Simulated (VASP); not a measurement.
# Al2Pt (Fmmm) in VASP: single point with PBE

Aim: the single point of Al2Pt with PBE.

Program: VASP 6.6.1. These are calculated values, not measurements. Logs are shortened: lines on timing, memory, paths and dates and some standing lists are left out, and cuts for length are marked.

## (1) The cell of the first run

The typed cell holds 3 atoms: a = 6.037 Å, b = 6.037 Å, c = 2.843 Å, α = 76.36°, β = 76.40°, γ = 27.24°.

The cell was generated, and may not be a known phase.

## (2) Single point, PBE

Contents of INCAR:

```
  PREC = Accurate
  ENCUT = 500
  EDIFF = 1E-6
  ISMEAR = 0
  SIGMA = 0.2
  LREAL = False
  LASPH = True
  NELM = 120
  ALGO = Normal
  ISIF = 2
  LWAVE = False
  LCHARG = True
  GGA = PE
  LELF = True
  LVHAR = True
  NBANDS = 15
  GGA_COMPAT = False
```

Contents of KPOINTS:

```
Automatic mesh
0
Gamma
  8 8 8
```

Contents of POSCAR:

```
Al2Pt
1.0
    0.0000000000      2.0091336491      5.6923720654
    2.0119981212      0.0000000000      5.6923720654
    2.0119981212      2.0091336491      0.0000000000
Al Pt
2 1
Direct
    0.3418861106      0.3418861106      0.6581138894
    0.6581138894      0.6581138894      0.3418861106
    0.0000000000      0.0000000000      0.0000000000
```

Potentials or basis: VASP PAW PBE potentials, release 64 (Al, Pt).

The run is started by

```console
$ cat potpaw_PBE.64/Al/POTCAR potpaw_PBE.64/Pt/POTCAR > POTCAR
$ mpirun -np 1 vasp_std > vasp.out
```

OUTCAR:

```text
PREC = Accurate
   ENCUT = 500
   EDIFF = 1E-6
   ISMEAR = 0
   LREAL = False
   LASPH = True
   NELM = 120
   ISIF = 2
   GGA = PE

 ion  position               nearest neighbor table
   1  0.342  0.342  0.658-   3 2.70   3 2.70   3 2.70   3 2.70   2 2.90   2 2.90   2 2.90   2 2.90

   2  0.658  0.658  0.342-   3 2.70   3 2.70   3 2.70   3 2.70   1 2.90   1 2.90   1 2.90   1 2.90

   3  0.000  0.000  0.000-   2 2.70   2 2.70   1 2.70   1 2.70   2 2.70   1 2.70   1 2.70   2 2.70

  LATTYP: Found a face centered orthorhombic cell.
 ALAT       =     4.0182672982
 B/A-ratio  =     1.0014257250
 C/A-ratio  =     2.8332470903

  Lattice vectors:

 A1 = (   2.0119981212,   0.0000000000,  -5.6923720654)
 A2 = (   0.0000000000,   2.0091336491,  -5.6923720654)
 A3 = (   2.0119981212,   2.0091336491,   0.0000000000)

Analysis of symmetry for initial positions (statically):
=====================================================================
 Subroutine PRICEL returns:
 Original cell was already a primitive cell.

 Routine SETGRP: Setting up the symmetry group for a
 face centered orthorhombic supercell.

 Subroutine GETGRP returns: Found  8 space group operations
 (whereof  8 operations were pure point group operations)
 out of a pool of  8 trial point group operations.

The static configuration has the point symmetry D_2h.

Analysis of symmetry for dynamics (positions and initial velocities):
=====================================================================
 Subroutine PRICEL returns:
 Original cell was already a primitive cell.

 Routine SETGRP: Setting up the symmetry group for a
 face centered orthorhombic supercell.

 Subroutine GETGRP returns: Found  8 space group operations
 (whereof  8 operations were pure point group operations)
 out of a pool of  8 trial point group operations.

The dynamic configuration has the point symmetry D_2h.

 Subroutine INISYM returns: Found  8 space group operations
 (whereof  8 operations are pure point group operations),
 and found     1 'primitive' translations

----------------------------------------------------------------------------------------

                                     Primitive cell

  volume of cell :      46.0214

  direct lattice vectors                    reciprocal lattice vectors
     0.000000000  2.009133649  5.692372065    -0.248509178  0.248863484  0.087836845
     2.011998121  0.000000000  5.692372065     0.248509178 -0.248863484  0.087836845
     2.011998121  2.009133649  0.000000000     0.248509178  0.248863484 -0.087836845
[... 93 lines left out ...]
   ISYM   =      2    0-nonsym 1-usesym 2-fastsym
   POTIM  = 0.5000    time-step for ionic-motion
   TEBEG  =    0.0;   TEEND  =   0.0 temperature during run
   PSTRESS=    0.0 pullay stress
   NELECT =      16.0000    total number of electrons
   NUPDOWN=      -1.0000    fix difference up-down
   EMIN   =  10.00;   EMAX   =-10.00  energy-range for DOS
   EFERMI =   0.00;   METHOD = LEGACY
   ISMEAR =     0;   SIGMA  =   0.20  broadening in eV -4-tet -1-fermi 0-gaus
   EFERMI_NEDOS =   21; number of points for ismear=-14 and -15
   IALGO  =     38    algorithm
   IMIX   =      4    mixing-type and parameters
     AMIX     =   0.40;   BMIX     =  1.00
     AMIX_MAG =   1.60;   BMIX_MAG =  1.00
  volume/ion in A,a.u.               =      15.34       103.52
  Fermi-wavevector in a.u.,A,eV,Ry     =   1.151140  2.175340 18.029407  1.325124
  Thomas-Fermi vector in A             =   2.287800
   LORBIT       =      0    0 simple, 1 ext, 2 COOP (PROOUT), +10 PAW based schemes
   GGA     = PE    functional components
   LHFCALC =     F    Hartree Fock is set to
   AEXX    =    0.0000 exact exchange contribution
   IVDW    =     0    specifies the selected vdW correction
   LEPSILON=     F    determine dielectric tensor
   LRPA    =     F    only Hartree local field effects (RPA)
 non-spin polarized calculation
 Gauss-broadening in eV      SIGMA  =   0.20
  energy-cutoff  :      500.00
  volume of cell :       46.02
 maximum number of plane-waves:      1192
 NGX is ok and might be reduce to    48

 number of electron      16.0000001 magnetization

 Free energy of the ion-electron system (eV)
  ---------------------------------------------------
  ext. energy  EPLUGINS =         0.00000000
  ---------------------------------------------------
  free energy    TOTEN  =       -15.35187832 eV

  energy without entropy =      -15.33702168  energy(sigma->0) =      -15.34445000

 E-fermi :   9.9145     XC(G=0): -11.4152

 val. band max:        9.9023771353   @ k =  -0.2500   0.2500   0.0000
 cond. band min:       9.9280975899   @ k =   0.5000  -0.3750   0.1250
 fundamental gap:      0.0257204546
 Fermi energy:         9.9145090167

 k-point     1 :       0.0000    0.0000    0.0000
  band No.  band energies     occupation
      1      -1.6195      2.00000
      2       2.3373      2.00000
      3       3.3121      2.00000
      4       3.8744      2.00000
      5       6.5053      2.00000
      6       6.7575      2.00000
      7       6.7643      2.00000
      8       7.9747      2.00000
      9      15.8671      0.00000
     10      16.1758      0.00000
     11      17.2889      0.00000
     12      17.2961      0.00000
     13      17.6984      0.00000
     14      17.7017      0.00000
[... 401 lines left out ...]
      2       3.1038      2.00000
      3       4.4117      2.00000
      4       5.0348      2.00000
      5       5.6891      2.00000
      6       6.6007      2.00000
      7       7.1667      2.00000
      8       8.1367      2.00000
      9       9.6735      1.91165
     10      11.0844      0.00000
     11      15.9168      0.00000
     12      16.4661      0.00000
     13      17.9191      0.00000
     14      18.1812      0.00000
     15      19.7604      0.00000

 [... further k-points ...]
[... 5 lines left out ...]
  --------------------------------------------------------------------------------------
  -------------------------------------------------------------------------------------
  Total       -0.0354794      0.0025488      0.0105498      0.0000000      0.0000000      0.0000000
  in kB       -1.2351715      0.0887317      0.3672773      0.0000000      0.0000000      0.0000000
  external PRESSURE =      -0.2597208 kB  Pullay stress =       0.0000000 kB

 VOLUME and BASIS-vectors are now :
 -----------------------------------------------------------------------------
  energy-cutoff  :      500.00
  volume of cell :       46.02
      direct lattice vectors                 reciprocal lattice vectors
     0.000000000  2.009133649  5.692372065    -0.248509178  0.248863484  0.087836845
     2.011998121  0.000000000  5.692372065     0.248509178 -0.248863484  0.087836845
     2.011998121  2.009133649  0.000000000     0.248509178  0.248863484 -0.087836845

 POSITION                                       TOTAL-FORCE (eV/Angst)
 -----------------------------------------------------------------------------------
      2.01200      2.00913      3.89229         0.000000      0.000000      0.001004
      2.01200      2.00913      7.49246         0.000000      0.000000     -0.001004
      0.00000      0.00000      0.00000         0.000000      0.000000      0.000000
 -----------------------------------------------------------------------------------
    total drift:                               -0.000000     -0.000000     -0.000000

  FREE ENERGIE OF THE ION-ELECTRON SYSTEM (eV)
  ---------------------------------------------------
  free  energy   TOTEN  =       -15.3518783211 eV

  energy  without entropy=      -15.3370216761  energy(sigma->0) =      -15.34445000
```

It took 88 s on 1 thread of Intel Xeon 8259CL, shared host; peak memory 0.26 GiB.

Results:

- Free energy: -15.3519 eV
- Pressure: 0.0 GPa
- Band gap on the k mesh: zero (bands 8 and 9 overlap by 1.07 eV)

Levels at points of the mesh, in eV from the Fermi level:
| k point | band 6 | band 7 | band 8 | band 9 | band 10 | band 11 |
| --- | --- | --- | --- | --- | --- | --- |
| (0.00, 0.00, 0.00) | -3.16 | -3.15 | -1.94 | 5.95 | 6.26 | 7.37 |
| (0.50, 0.00, 0.00) | -3.60 | -2.78 | -2.33 | 0.50 | 0.66 | 4.10 |
| (0.50, 0.50, 0.00) | -3.14 | -1.94 | -1.41 | 2.86 | 6.07 | 6.08 |
| (0.50, 0.00, 0.50) | -0.81 | -0.64 | -0.47 | -0.32 | 0.80 | 2.95 |
| (0.00, 0.50, 0.50) | -0.79 | -0.64 | -0.44 | -0.31 | 0.78 | 2.93 |

Caveat: spin-orbit coupling is left out, which moves the levels of the heavy elements.

The gap in the log of VASP goes by the Fermi energy; the results here count the filled bands.